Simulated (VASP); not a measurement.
ZrS2: relaxation of the atoms with r2SCAN

Crystal: ZrS2.

```
CELL_PARAMETERS angstrom
3.69100 0.00000 0.00000
-1.84550 3.19650 0.00000
0.00000 0.00000 5.91343
ATOMIC_POSITIONS crystal
Zr 0.00000 0.00000 0.00000
S 0.66667 0.33333 0.75992
S 0.33333 0.66667 0.24008
```

This cell differs from its parent crystal: strain along c alone, the other axes held: -3.0 %.

```yaml
Program: VASP 6.6.1
Task: relaxation of the atoms
Functional: r2SCAN
Potentials_or_basis: VASP PAW PBE potentials, release 64 (Zr_sv, S)
Cutoff: 500 eV
k_mesh: 12 × 12 × 6
Occupations: gaussian, width 0.02 eV
Spin: no spin polarisation
Dipole_correction: no
Further_INCAR_settings: ALGO = Normal; EDIFF = 1e-07; IBRION = 2; EDIFFG = -0.008; NSW = 60
```

The energy gained by relaxing is 0.8 meV/atom. The ionic steps are 3, the pressure after relaxing is 0.3 GPa and the band gap on the k mesh is 1.26 eV (least direct gap 1.85 eV).

Forces on the atoms (eV/Å):
```
Zr   0.000  0.000  0.000
S    0.000  0.000  0.003
S    0.000  0.000 -0.003
```

Stress tensor (GPa, compression positive):
```
0.09 0.00 0.00
0.00 0.09 0.00
0.00 0.00 0.68
```

The path:
| step | energy change (eV) | largest force (eV/Å) | pressure (GPa) |
| --- | --- | --- | --- |
| 1 | 0.0000 | 0.1669 | 1.05 |
| 2 | -0.0019 | 0.0692 | 0.61 |
| 3 | -0.0023 | 0.0028 | 0.29 |

Final structure:
```cif
data_structure
_symmetry_space_group_name_H-M 'P 1'
_symmetry_Int_Tables_number 1
_cell_length_a 3.6910
_cell_length_b 3.6910
_cell_length_c 5.9134
_cell_angle_alpha 90.000
_cell_angle_beta 90.000
_cell_angle_gamma 120.000
_cell_volume 69.77
loop_
_atom_site_label
_atom_site_type_symbol
_atom_site_fract_x
_atom_site_fract_y
_atom_site_fract_z
_atom_site_occupancy
Zr1 Zr 0.00000 0.00000 0.00000 1
S1 S 0.66667 0.33333 0.75755 1
S2 S 0.33333 0.66667 0.24245 1
```

Levels at points of the mesh, in eV from the valence-band top:
```csv
k point,band 10,band 11,band 12,band 13,band 14,band 15
"(0.00, 0.00, 0.00)",-0.19,-0.19,-0.02,1.83,1.83,2.74
"(0.50, 0.00, 0.00)",-2.48,-1.86,-1.35,1.42,3.54,3.82
"(0.00, 0.00, 0.50)",-1.76,-0.32,-0.32,1.79,1.79,3.08
"(0.50, 0.00, 0.50)",-2.32,-1.10,-0.84,1.26,3.53,3.82
```

Run time: 9.5 min on 4 MPI ranks on Oxide Virtual Turin-like Processor, on a shared host, peak memory 0.25 GiB a rank.

Caveat: the cell differs from its parent crystal (strain along c alone, the other axes held: -3.0 %); the PAW data sets were made with another functional, which shifts forces and pressure a little. A k mesh can miss the band edges.
